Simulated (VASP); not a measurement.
# Ti7Cu5Ni4Ag4 in VASP: a series of runs

Ti7Cu5Ni4Ag4 is run at these levels: PBE; tasks: single point.

All numbers are computed with VASP 6.6.1; they aren't measurements. Logs are shortened: lines on timing, memory, paths and dates and some standing lists are left out, and cuts for length are marked.

### 1 The cell of the first run

The cell holds a disordered packing, 20 atoms: a = 6.721 Å, b = 6.670 Å, c = 6.500 Å, α = 86.41°, β = 87.69°, γ = 88.07°.

### 2 Single point, PBE

INCAR

```
SYSTEM = Ti7Cu5Ni4Ag4
ALGO = Normal
EDIFF = 1E-6
ENCUT = 520
GGA = PE
ISIF = 2
ISMEAR = -1
ISYM = 0
LASPH = .TRUE.
LCHARG = .FALSE.
LREAL = Auto
LWAVE = .FALSE.
NBANDS = 128
NELM = 80
PREC = Accurate
SIGMA = 0.0801
```

KPOINTS

```
Automatic mesh
0
Gamma
  1 1 1
  0.25 0.25 0.25
```

POSCAR

```
Ti7Cu5Ni4Ag4
1.0
    6.7185500000      0.1110650000      0.1315620000
    0.1110650000      6.6664200000      0.2049450000
    0.1315620000      0.2049450000      6.4951710000
Ti Cu Ni Ag
7 5 4 4
Direct
    0.6629777654      0.2077746262      0.0203344836
    0.8922714272      0.8734591517      0.9180771223
    0.3547082392      0.9177628168      0.1056280080
    0.0182613359      0.6144380145      0.2920048607
    0.1723022608      0.6913583833      0.7645363188
    0.1852839442      0.1054750833      0.8735574603
    0.7960381435      0.1795813661      0.5683535240
    0.5661067040      0.9588593901      0.7266922506
    0.6771169770      0.4737943206      0.2691945076
    0.4719508982      0.1377195931      0.3991613545
    0.4981085143      0.3933704558      0.6011413001
    0.0220009757      0.1833282253      0.2023836331
    0.9654938005      0.4065406607      0.9029673320
    0.4338174587      0.7285763880      0.4696521492
    0.8463597791      0.6003303102      0.5969263195
    0.1216592376      0.8910637806      0.4686940807
    0.6147064787      0.6083989808      0.9048354011
    0.7327066889      0.9025446373      0.2805548356
    0.3157867920      0.4142078245      0.1233004698
    0.1671922863      0.3244220295      0.5320026487
```

Potentials or basis: VASP PAW PBE potentials, release 64 (Ti_sv, Cu, Ni, Ag).

Started as:

```console
$ cat potpaw_PBE.64/Ti_sv/POTCAR potpaw_PBE.64/Cu/POTCAR potpaw_PBE.64/Ni/POTCAR potpaw_PBE.64/Ag/POTCAR > POTCAR
$ mpirun -np 1 vasp_std > vasp.out
```

OUTCAR:

```text
SYSTEM = Ti7Cu5Ni4Ag4
   EDIFF = 1E-6
   ENCUT = 520
   GGA = PE
   ISIF = 2
   ISMEAR = -1
   ISYM = 0
   LASPH = .TRUE.
   LREAL = Auto
   NELM = 80
   PREC = Accurate

 ion  position               nearest neighbor table
   1  0.663  0.208  0.020-   9 2.48  13 2.53  18 2.61   8 2.72  12 2.73  17 2.74  19 2.75  10 2.75
                             2 2.77   3 2.90
   2  0.892  0.873  0.918-   5 2.42   6 2.54  18 2.56   8 2.59  17 2.62   1 2.77  15 2.89
   3  0.355  0.918  0.106-   6 2.22  10 2.64  14 2.68  16 2.78   8 2.80  18 2.82   1 2.90  17 2.99

   4  0.018  0.614  0.292-  15 2.25  16 2.37   9 2.52  20 2.61  19 2.61  18 2.67  13 3.00
   5  0.172  0.691  0.765-  16 2.30   2 2.42  13 2.49  14 2.55  15 2.59   6 2.90  20 2.96  19 3.05
                            17 3.17
   6  0.185  0.105  0.874-   3 2.22  12 2.44  13 2.47   2 2.54  20 2.58  19 2.88   5 2.90
   7  0.796  0.180  0.568-   8 2.33  11 2.43  10 2.51  20 2.70  18 2.76  12 2.77   9 2.80  15 2.86
                            16 2.94
   8  0.566  0.959  0.727-   7 2.33  10 2.47  14 2.54  17 2.56   2 2.59   1 2.72   3 2.80  18 3.11
[... 8 lines left out ...]
  13  0.965  0.407  0.903-  12 2.41  15 2.45   6 2.47   5 2.49   1 2.53  17 2.68  20 2.79  19 2.81
                             4 3.00
  14  0.434  0.729  0.470-  16 2.33  11 2.38   8 2.54   5 2.55  18 2.58   3 2.68   9 2.68  10 2.76
                            15 3.01  17 3.17  20 3.28  19 3.31
  15  0.846  0.600  0.597-   4 2.25  13 2.45  17 2.49   5 2.59   9 2.65  11 2.76  16 2.79  20 2.82
                             7 2.86   2 2.89  18 2.89  14 3.01
  16  0.122  0.891  0.469-   5 2.30  14 2.33   4 2.37  12 2.61   3 2.78  15 2.79  10 2.92  18 2.93
                             7 2.94  20 2.97
  17  0.615  0.608  0.905-  15 2.49   9 2.53   8 2.56   2 2.62  11 2.67  13 2.68  19 2.73   1 2.74
                             3 2.99   5 3.17  14 3.17  18 3.36
  18  0.733  0.903  0.281-  10 2.45   2 2.56  14 2.58   1 2.61   4 2.67  12 2.76   7 2.76   3 2.82
                            15 2.89   9 2.90  16 2.93   8 3.11  17 3.36
  19  0.316  0.414  0.123-  12 2.56   4 2.61   9 2.69  10 2.71  17 2.73   1 2.75  13 2.81  20 2.84
                             6 2.88   5 3.05  14 3.31
  20  0.167  0.324  0.532-  11 2.35  10 2.51   6 2.58   4 2.61  12 2.63   7 2.70  13 2.79  15 2.82
                            19 2.84   5 2.96  16 2.97  14 3.28

IMPORTANT INFORMATION: All symmetrisations will be switched off!
NOSYMM: (Re-)initialisation of all symmetry stuff for point group C_1.

----------------------------------------------------------------------------------------

                                     Primitive cell

  volume of cell :     290.4384

  direct lattice vectors                    reciprocal lattice vectors
     6.718550000  0.111065000  0.131562000     0.148938762 -0.002390948 -0.002941365
     0.111065000  6.666420000  0.204945000    -0.002390948  0.150189586 -0.004690569
[... 111 lines left out ...]
   EFERMI =   0.00;   METHOD = LEGACY
   ISMEAR =    -1;   SIGMA  =   0.08  broadening in eV -4-tet -1-fermi 0-gaus
   EFERMI_NEDOS =   21; number of points for ismear=-14 and -15
   IALGO  =     38    algorithm
   IMIX   =      4    mixing-type and parameters
     AMIX     =   0.40;   BMIX     =  1.00
     AMIX_MAG =   1.60;   BMIX_MAG =  1.00
  volume/ion in A,a.u.               =      14.52        98.00
  Fermi-wavevector in a.u.,A,eV,Ry     =   1.499081  2.832852 30.575610  2.247244
  Thomas-Fermi vector in A             =   2.610757
   LORBIT       =      0    0 simple, 1 ext, 2 COOP (PROOUT), +10 PAW based schemes
   GGA     = PE    functional components
   LHFCALC =     F    Hartree Fock is set to
   AEXX    =    0.0000 exact exchange contribution
   IVDW    =     0    specifies the selected vdW correction
   LEPSILON=     F    determine dielectric tensor
   LRPA    =     F    only Hartree local field effects (RPA)
 non-spin polarized calculation
  energy-cutoff  :      520.00
  volume of cell :      290.44
 maximum number of plane-waves:      7823
 NGX is ok and might be reduce to    50

 number of electron     223.0000002 magnetization

 Free energy of the ion-electron system (eV)
  ---------------------------------------------------
  ext. energy  EPLUGINS =         0.00000000
  ---------------------------------------------------
  free energy    TOTEN  =      -102.65371830 eV

  energy without entropy =     -102.31141777  energy(sigma->0) =     -102.48256804

 E-fermi :   8.5659     XC(G=0): -12.1694

 val. band max:        8.3972644220   @ k =   0.2500   0.2500   0.2500
 cond. band min:       8.6124704313   @ k =   0.2500   0.2500   0.2500
 fundamental gap:      0.2152060093
 Fermi energy:         8.5658664504

 k-point     1 :       0.2500    0.2500    0.2500
  band No.  band energies     occupation
      1     -48.8381      2.00000
      2     -48.7555      2.00000
      3     -48.5553      2.00000
      4     -48.2462      2.00000
      5     -48.2096      2.00000
      6     -48.0457      2.00000
[... 115 lines left out ...]
    122       9.6389      0.00000
    123       9.6731      0.00000
 [bands above 123 left out]

------------------------ aborting loop because EDIFF is reached ----------------------------------------

  FORCE on cell =-STRESS in cart. coord.  units (eV):
  Direction    XX          YY          ZZ          XY          YZ          ZX
  --------------------------------------------------------------------------------------
  -------------------------------------------------------------------------------------
  Total       16.7487651     11.9901415     12.4160688     -1.9577241     -2.2380910     -2.4451257
  in kB       92.3930584     66.1425385     68.4921285    -10.7996090    -12.3462281    -13.4883162
  external PRESSURE =      75.6759085 kB  Pullay stress =       0.0000000 kB

 VOLUME and BASIS-vectors are now :
 -----------------------------------------------------------------------------
  energy-cutoff  :      520.00
  volume of cell :      290.44
      direct lattice vectors                 reciprocal lattice vectors
     6.718550000  0.111065000  0.131562000     0.148938762 -0.002390948 -0.002941365
     0.111065000  6.666420000  0.204945000    -0.002390948  0.150189586 -0.004690569
     0.131562000  0.204945000  6.495171000    -0.002941365 -0.004690569  0.154168117

 POSITION                                       TOTAL-FORCE (eV/Angst)
 -----------------------------------------------------------------------------------
      4.48000      1.46291      0.26188         0.171325     -0.148275     -1.513306
      6.21257      6.11010      6.25947         0.052719     -0.196721     -0.411735
      2.49895      6.17924      0.92083        -0.148418     -1.597623      1.262129
      0.22935      4.15798      2.02495         0.744385      0.454646     -1.051207
      1.33499      4.78471      5.13015         1.524990     -1.070192      0.060750
      1.37148      0.90275      5.71990         1.433839      0.933879     -1.395881
[... 12 lines left out ...]
      2.18385      2.82163      0.92729         0.088869     -0.029504     -0.456639
      1.22931      2.29033      3.54393        -1.377129      0.113051     -0.048181
 -----------------------------------------------------------------------------------
    total drift:                               -0.029039     -0.006524     -0.003949

  FREE ENERGIE OF THE ION-ELECTRON SYSTEM (eV)
  ---------------------------------------------------
  free  energy   TOTEN  =      -102.6537182982 eV

  energy  without entropy=     -102.3114177745  energy(sigma->0) =     -102.48256804
```

stdout:

```text
POSCAR found type information on POSCAR TiCuNiAg
 POSCAR found :  4 types and      20 ions
 scaLAPACK will be used
 LDA part: xc-table for (Slater+PW92), standard interpolation
 POSCAR, INCAR and KPOINTS ok, starting setup
 FFT: planning ... GRIDC
 FFT: planning ... GRID_SOFT
 FFT: planning ... GRID
 WAVECAR not read
 entering main loop
```

Run time: 2.6 min. Hardware: 1 thread of Intel Xeon Platinum 8488C (Sapphire Rapids), shared host; peak memory 0.36 GiB.

What came out:

- Free energy: -102.6537 eV
- Pressure: 7.6 GPa
- Largest force: 2.812 eV/Å
- Band gap on the k mesh: zero (an odd number of electrons rules out a gap without spin polarisation)

Forces on the atoms (eV/Å):
```
Ti   0.171 -0.148 -1.513
Ti   0.053 -0.197 -0.412
Ti  -0.148 -1.598  1.262
Ti   0.744  0.455 -1.051
Ti   1.525 -1.070  0.061
Ti   1.434  0.934 -1.396
Ti   1.905  0.623  0.238
Cu  -1.470 -0.463  0.206
Cu   0.093  0.428  0.842
Cu  -1.124 -0.837 -0.740
Cu   1.293  1.494  2.001
Cu  -0.584 -0.615  0.721
Ni  -0.151  0.156  0.029
Ni   0.033 -0.262 -0.086
Ni  -0.364  0.338 -0.345
Ni  -1.401  1.458 -0.413
Ag  -1.239  0.099 -0.042
Ag   0.519 -0.876  1.143
Ag   0.089 -0.030 -0.457
Ag  -1.377  0.113 -0.048
```

Stress tensor (GPa, compression positive):
```
 9.24 -1.08 -1.35
-1.08  6.61 -1.23
-1.35 -1.23  6.85
```

Levels at points of the mesh, in eV from the Fermi level:
```
           k point  band 107  band 108  band 109  band 110  band 111  band 112  band 113  band 114  band 115  band 116
(0.25, 0.25, 0.25)     -0.50     -0.46     -0.38     -0.26     -0.17      0.05      0.10      0.23      0.31      0.41
```

Caveat: the k points lie up to 0.97 Å⁻¹ apart, too coarse for converged energies and pressures of a metal; the atoms stand as in a frame of molecular dynamics.

### 3 Single point, PBE

INCAR

```
PREC = Accurate ; ENCUT = 520
EDIFF = 1E-7 ; ISMEAR = -1
SIGMA = 0.0801 ; LREAL = Auto
LASPH = True ; NELM = 60
ALGO = Normal ; ISIF = 2
LWAVE = False ; LCHARG = True
GGA = PE ; LELF = True
LVHAR = True ; ISYM = 0
NBANDS = 128
```

KPOINTS is that of step 2.

POSCAR

```
Ti7Cu5Ni4Ag4
1.0
    6.7185500000      0.1110650000      0.1315620000
    0.1110650000      6.6664200000      0.2049450000
    0.1315620000      0.2049450000      6.4951710000
Ti Cu Ni Ag
7 5 4 4
Direct
    0.6301261133      0.1623744476     -0.0425344433
    0.9048073447      0.8395876490      0.8728569957
    0.3668936663      0.8439282004      0.1420826134
    0.0456489331      0.6468223343      0.2200866354
    0.2076123344      0.6517403560      0.8163877716
    0.2122131377      0.1163316856      0.8306505276
    0.8206281165      0.1556436884      0.5874295116
    0.5668189835      0.9112909682      0.7277997197
    0.6960118669      0.4363653793      0.3042257677
    0.4367034752      0.0876744429      0.4036979132
    0.5023954117      0.3909156719      0.6196413678
   -0.0011896642      0.1619743492      0.1869091178
    0.9399724231      0.3928217972      0.9080625414
    0.3967811668      0.7268141591      0.4810756712
    0.8021357933      0.6139662429      0.5816679960
    0.0998260385      0.9312212961      0.4446244045
    0.5821564130      0.5929306318      0.9233607814
    0.7274884545      0.9048899147      0.2694687331
    0.3281852793      0.4127281318      0.1343483830
    0.1534835812      0.3569958298      0.5001303095
```

Potentials or basis: VASP PAW PBE potentials, release 64 (Ti_sv, Cu, Ni, Ag).

Started as:

```console
$ cat potpaw_PBE.64/Ti_sv/POTCAR potpaw_PBE.64/Cu/POTCAR potpaw_PBE.64/Ni/POTCAR potpaw_PBE.64/Ag/POTCAR > POTCAR
$ mpirun -np 1 vasp_std > vasp.out
```

OUTCAR:

```text
PREC = Accurate
   ENCUT = 520
   EDIFF = 1E-7
   ISMEAR = -1
   LREAL = Auto
   LASPH = True
   NELM = 60
   ISIF = 2
   GGA = PE
   ISYM = 0

 ion  position               nearest neighbor table
   1  0.630  0.162  0.957-   8 2.37  13 2.63  18 2.66   7 2.68  11 2.74  19 2.84   2 2.85  17 2.87

   2  0.905  0.840  0.873-   5 2.38   8 2.51  15 2.62   4 2.71  17 2.76   7 2.78   6 2.81  18 2.85
                             1 2.85  13 2.98
   3  0.367  0.844  0.142-  14 2.31  10 2.49   4 2.58  17 2.62  18 2.64  16 2.69   5 2.81   6 2.84
                            19 2.90
   4  0.046  0.647  0.220-  19 2.49  16 2.51   3 2.58  20 2.67   2 2.71  18 2.72   9 2.80   5 2.80
                            15 2.81  13 2.85
   5  0.208  0.652  0.816-   2 2.38  14 2.51  13 2.56  17 2.65  19 2.67   4 2.80   3 2.81  20 2.97

   6  0.212  0.116  0.831-  13 2.61  20 2.63  12 2.70   8 2.79   2 2.81   3 2.84  16 3.00  19 3.02

   7  0.821  0.156  0.587-   8 2.51  16 2.54  11 2.62  20 2.67   9 2.68   1 2.68   2 2.78  12 2.82
                            18 2.84  13 2.85
   8  0.567  0.911  0.728-   1 2.37  17 2.41  14 2.43   7 2.51   2 2.51  10 2.52  15 2.69   6 2.79
                            18 3.13
   9  0.696  0.436  0.304-  15 2.36  11 2.39   7 2.68  17 2.75  19 2.76   4 2.80  18 3.13
  10  0.437  0.088  0.404-  18 2.43  14 2.45   3 2.49   8 2.52  16 2.52  11 2.59  20 2.66  19 2.80

  11  0.502  0.391  0.620-   9 2.39  14 2.45  20 2.52  15 2.54  17 2.54  10 2.59   7 2.62   1 2.74

  12  0.999  0.162  0.187-  16 2.31  13 2.34  18 2.56   6 2.70  20 2.74  19 2.82   7 2.82
  13  0.940  0.393  0.908-  12 2.34   5 2.56   6 2.61   1 2.63  15 2.69  17 2.71   4 2.85   7 2.85
                             2 2.98  20 2.98  19 3.06
  14  0.397  0.727  0.481-   3 2.31  16 2.39   8 2.43  10 2.45  11 2.45   5 2.51  18 2.82  15 2.89
                            20 3.00  19 3.23  17 3.24
  15  0.802  0.614  0.582-   9 2.36  11 2.54  17 2.62   2 2.62  13 2.69   8 2.69  18 2.77   4 2.81
                            14 2.89  20 2.92  16 3.03
  16  0.100  0.931  0.445-  12 2.31  14 2.39   4 2.51  10 2.52   7 2.54   3 2.69  18 2.81  20 2.92
                             6 3.00  15 3.03
  17  0.582  0.593  0.923-   8 2.41  19 2.45  11 2.54  15 2.62   3 2.62   5 2.65  13 2.71   9 2.75
                             2 2.76   1 2.87  14 3.24  18 3.35
  18  0.727  0.905  0.269-  10 2.43  12 2.56   3 2.64   1 2.66   4 2.72  15 2.77  16 2.81  14 2.82
                             7 2.84   2 2.85   8 3.13   9 3.13  17 3.35
[... 145 lines left out ...]
 non-spin polarized calculation
  energy-cutoff  :      520.00
  volume of cell :      290.44
 maximum number of plane-waves:      7823
 NGX is ok and might be reduce to    50

 number of electron     223.0000009 magnetization

 Free energy of the ion-electron system (eV)
  ---------------------------------------------------
  ext. energy  EPLUGINS =         0.00000000
  ---------------------------------------------------
  free energy    TOTEN  =      -103.30305836 eV

  energy without entropy =     -102.95615111  energy(sigma->0) =     -103.12960474

 E-fermi :   8.5526     XC(G=0): -12.1852

 val. band max:        8.5477373021   @ k =   0.2500   0.2500   0.2500
 cond. band min:       8.6818945442   @ k =   0.2500   0.2500   0.2500
 fundamental gap:      0.1341572421
 Fermi energy:         8.5525716074

 k-point     1 :       0.2500    0.2500    0.2500
  band No.  band energies     occupation
      1     -48.5997      2.00000
      2     -48.5415      2.00000
      3     -48.5241      2.00000
      4     -48.3916      2.00000
      5     -48.3047      2.00000
      6     -48.2406      2.00000
[... 115 lines left out ...]
    122       9.6067      0.00000
    123       9.7845      0.00000
 [bands above 123 left out]

------------------------ aborting loop because EDIFF is reached ----------------------------------------

  FORCE on cell =-STRESS in cart. coord.  units (eV):
  Direction    XX          YY          ZZ          XY          YZ          ZX
  --------------------------------------------------------------------------------------
  -------------------------------------------------------------------------------------
  Total       14.1002406      7.9507495     12.8312439     -1.0481292     -3.8181316     -0.2831139
  in kB       77.7827106     43.8595956     70.7824044     -5.7819108    -21.0623799     -1.5617726
  external PRESSURE =      64.1415702 kB  Pullay stress =       0.0000000 kB

 VOLUME and BASIS-vectors are now :
 -----------------------------------------------------------------------------
  energy-cutoff  :      520.00
  volume of cell :      290.44
      direct lattice vectors                 reciprocal lattice vectors
     6.718550000  0.111065000  0.131562000     0.148938762 -0.002390948 -0.002941365
     0.111065000  6.666420000  0.204945000    -0.002390948  0.150189586 -0.004690569
     0.131562000  0.204945000  6.495171000    -0.002941365 -0.004690569  0.154168117

 POSITION                                       TOTAL-FORCE (eV/Angst)
 -----------------------------------------------------------------------------------
      4.37753      1.34867      6.33508         0.179140      1.229208      1.110458
      6.28708      5.87642      5.96046         0.020048      0.543536     -0.096092
      2.57742      5.69585      1.14408        -0.527832      1.456671     -0.213789
      0.40749      4.36217      1.56807        -2.087329      0.361531      0.816735
      1.57464      4.53515      5.46346        -0.230697     -0.080641     -1.963744
      1.54797      0.96932      5.44698        -0.061172     -0.113938      0.152318
[... 12 lines left out ...]
      2.26844      2.81540      1.00038        -0.221171     -2.663760      0.852825
      1.13664      2.49943      3.34179        -0.771829      0.549025      0.659533
 -----------------------------------------------------------------------------------
    total drift:                                0.008505     -0.029876     -0.015117

  FREE ENERGIE OF THE ION-ELECTRON SYSTEM (eV)
  ---------------------------------------------------
  free  energy   TOTEN  =      -103.3030583642 eV

  energy  without entropy=     -102.9561511090  energy(sigma->0) =     -103.12960474
```

Run time: 3.1 min. Hardware: 1 thread of Intel Xeon Platinum 8488C (Sapphire Rapids), shared host; peak memory 0.36 GiB.

Results:

```
Free energy            : -103.3031 eV
Pressure               : 6.4 GPa
Largest force          : 2.806 eV/Å
Band gap on the k mesh : zero (an odd number of electrons rules out a gap without spin polarisation)
```

Forces in eV/Å, atoms in the order of the input:
```
Ti   0.179  1.229  1.110
Ti   0.020  0.544 -0.096
Ti  -0.528  1.457 -0.214
Ti  -2.087  0.362  0.817
Ti  -0.231 -0.081 -1.964
Ti  -0.061 -0.114  0.152
Ti   0.289  0.466 -0.412
Cu  -1.149 -0.055 -1.258
Cu   0.015 -0.234 -1.227
Cu  -0.499  1.539  0.759
Cu   0.201 -0.572  0.422
Cu   0.229  0.346 -0.540
Ni  -0.082  0.343 -1.033
Ni   0.596 -1.180 -0.017
Ni   0.859  0.407  0.346
Ni  -0.079 -0.737  1.450
Ag   2.439 -0.524 -0.332
Ag   0.883 -1.080  0.525
Ag  -0.221 -2.664  0.853
Ag  -0.772  0.549  0.660
```

Stress tensor (GPa, compression positive):
```
 7.78 -0.58 -0.16
-0.58  4.39 -2.11
-0.16 -2.11  7.08
```

Caveat: the k points lie up to 0.97 Å⁻¹ apart, too coarse for converged energies and pressures of a metal; the atoms stand as in a frame of molecular dynamics. Spin polarisation is off, so any magnetic state and its effect on volume and gap are missing.

(Continued in part 2 of 2.)

The gap in the log of VASP goes by the Fermi energy; the results here count the filled bands.